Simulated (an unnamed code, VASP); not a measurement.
**ZrB in VASP and in the unnamed code**

INCAR

```
  ALGO = Normal
  EDIFF = 1E-7
  ENCUT = 520
  GGA = PE
  ISIF = 2
  ISMEAR = 0
  LASPH = T
  LCHARG = T
  LELF = T
  LREAL = F
  LVHAR = T
  LWAVE = F
  NBANDS = 14
  NELM = 100
  PREC = Accurate
  SIGMA = 0.1
```

File KPOINTS:

```
k-points
0
Gamma
  14 14 14
```

The input POSCAR:

```
ZrB
1.0
    0.0000000000      2.4763298363      2.4763298363
    2.4763298363      0.0000000000      2.4763298363
    2.4763298363      2.4763298363      0.0000000000
Zr B
1 1
Direct
    0.0000000000      0.0000000000      0.0000000000
    0.5000000000      0.5000000000      0.5000000000
```

Input for the unnamed code:

```yaml
crystal:
  lattice:
    - [0.0, 2.4763298363, 2.4763298363]
    - [2.4763298363, 0.0, 2.4763298363]
    - [2.4763298363, 2.4763298363, 0.0]
  atoms:
    - { symbol: Zr, position: [0.0, 0.0, 0.0] }
    - { symbol: B, position: [0.5, 0.5, 0.5] }
basis:
  ecutwfc: 420
kpoints:
  mp_grid: { grid: [14, 14, 14] }
hamiltonian:
  xc: pbe
scf:
  occupations: { method: gaussian, width: 0.1 }
output:
  forces: true
  stress: true
  eigenvalues: true
```

Alike in both runs: task single point; functional PBE; k mesh 14 × 14 × 14; occupations gaussian, width 0.1 eV; no spin polarisation.

|  | VASP | unnamed code |
| --- | --- | --- |
| version | VASP 6.6.1 | unnamed code |
| potentials or method | VASP PAW PBE potentials, release 64 (Zr_sv, B), cutoff 520 eV | scalar-relativistic, plane waves, PAW |
| valence electrons in the cell | 15 | 15 |

```tsv
	VASP	unnamed code	unnamed code less VASP
gap on the k mesh at the Fermi level (eV)	none	none	-
pressure (GPa)	-4.4	-4.5	-0.09
```

A gap of «none» marks a metal or a gap that the smearing closes. The functional is the same, so the differences come from potentials, cutoffs and numerics.

How long it took:

|  | VASP | unnamed code |
| --- | --- | --- |
| wall time | not given | 1.6 s |
| run on | 1 core | 1 thread |
| processor | Intel Xeon 6975P-C (Granite Rapids) | AMD EPYC 7R43 (Zen 3) |
| launch command | `mpirun -np 1 vasp_std > vasp.out` | `dft run input.yaml --threads 1 --pin off --max-ram 2560MiB --backend cpu --events-out ev --progress --plain --runs-dir out` |

Each time is that of a single run on a shared host, so it is rough. A run may also have computed things that aren't shown. The unnamed code was a development build.
